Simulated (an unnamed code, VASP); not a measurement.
## BN: VASP beside the unnamed code

```
CELL_PARAMETERS angstrom
2.50399 0.00000 0.00000
-1.25200 2.16852 0.00000
0.00000 0.00000 6.66120
ATOMIC_POSITIONS crystal
B 0.14435 0.52832 0.25000
B 0.66667 0.33333 0.75000
N 0.33333 0.66667 0.75000
N 0.66667 0.33333 0.25000
```

Alike in both runs: task single point; functional PBE; k mesh 12 × 12 × 4; occupations gaussian, width 0.05 eV; no spin polarisation.

|  | VASP | unnamed code |
| --- | --- | --- |
| version | VASP 6.6.1 | unnamed code |
| potentials or method | VASP PAW PBE potentials, release 64 (B, N) | scalar-relativistic, plane waves, PAW |
| plane-wave cutoff (eV) | 520 | 420 |
| valence electrons in the cell | 16 | 16 |

The unnamed code gave:

| Item | Value |
| --- | --- |
| gap on the k mesh at the Fermi level (eV) | 2.93 |
| least direct gap on the mesh (eV) | 3.85 |
| rms of the force components (eV/Å) | 15.982 |

Q: What did VASP give for the same quantities?

A: gap on the k mesh at the Fermi level (eV): 2.91; least direct gap on the mesh (eV): 3.83; rms of the force components (eV/Å): 16.425.

Atom by atom the forces differ by 0.444 eV/Å (rms over components).

How long it took:

|  | VASP | unnamed code |
| --- | --- | --- |
| wall time | not given | 10 s |
| run on | 1 core | 1 thread |
| processor | Intel Xeon Platinum 8559C (Emerald Rapids) | AMD EPYC 7R43 (Zen 3) |
| launch command | `mpirun -np 1 vasp_std > vasp.out` | `dft run input.yaml --threads 1 --pin off --max-ram 2560MiB --backend cpu --events-out ev --progress --plain --runs-dir out` |

Each run was timed once on a shared host, so it is rough. A time includes anything else that the run computed. The unnamed code was a development build. These times show the scale of the cost.
